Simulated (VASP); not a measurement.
A run of VASP 6.6.1 is set up as follows.

POSCAR

```
CaSe
1.0
    3.6347849189      0.0000000000      0.0000000000
    0.0000000000      3.6347849189      0.0000000000
    0.0000000000      0.0000000000      3.6347849189
Ca Se
1 1
Direct
    0.0000000000      0.0000000000      0.0000000000
    0.5000000000      0.5000000000      0.5000000000
```

INCAR.step1

```
SYSTEM = CaSe
PREC     = Accurate       ! precision mode
ENCUT    = 520            ! plane-wave cutoff, eV
EDIFF    = 1E-5           ! SCF threshold, eV
ISMEAR   = 0              ! smearing method
SIGMA    = 0.01           ! smearing width, eV
LREAL    = .False.        ! projectors in reciprocal space
LASPH    = .True.         ! aspherical terms in the spheres
NELM     = 60             ! most SCF steps
ALGO     = Normal         ! electronic algorithm
ISIF     = 2              ! what is computed and relaxed
LWAVE    = .True.         ! write WAVECAR
LCHARG   = .False.        ! write CHGCAR
NBANDS   = 15             ! bands
GGA      = PE             ! functional
```

INCAR.step2

```
SYSTEM = CaSe
PREC     = Accurate       ! precision mode
ENCUT    = 520            ! plane-wave cutoff, eV
EDIFF    = 1E-6           ! SCF threshold, eV
ISMEAR   = 0              ! smearing method
SIGMA    = 0.01           ! smearing width, eV
LREAL    = .False.        ! projectors in reciprocal space
LASPH    = .True.         ! aspherical terms in the spheres
NELM     = 60             ! most SCF steps
ALGO     = Normal         ! electronic algorithm
ISIF     = 2              ! what is computed and relaxed
LWAVE    = .False.        ! write WAVECAR
LCHARG   = .False.        ! write CHGCAR
GGA      = PE             ! functional
LHFCALC  = .True.         ! exact exchange
AEXX     = 0.5            ! exact-exchange fraction
HFSCREEN = 0.5            ! screening, 1/A
PRECFOCK = Normal       
NBANDS   = 15             ! bands
ISTART   = 1
```

File KPOINTS:

```
Automatic mesh
0
Gamma
  4 4 4
  0 0 0
```

Potentials or basis: VASP PAW PBE potentials, release 64 (Ca_sv, Se).

Run with:

```bash
$ cat potpaw_PBE.64/Ca_sv/POTCAR potpaw_PBE.64/Se/POTCAR > POTCAR
$ cp INCAR.step1 INCAR
$ mpirun -np 1 vasp_std > vasp.out
$ cp INCAR.step2 INCAR
$ mpirun -np 1 vasp_std > vasp.out
```

Question: Estimate the pressure.

Answer: 0.2 GPa.

Question: Estimate the band gap on the k mesh.

Answer: 1.51 eV.

Caveat: the k points lie up to 0.43 Å⁻¹ apart; the structure was generated, so it needn't be the stable form of CaSe; the PAW data sets were made with another functional, which shifts forces and pressure a little. A k mesh can miss the band edges.

Run time: the VASP run behind this (2 atoms in its input) took 6.2 min (wall time) on one MPI rank of Intel Xeon Platinum 8559C (Emerald Rapids). The host was shared with other jobs, which can slow a run.
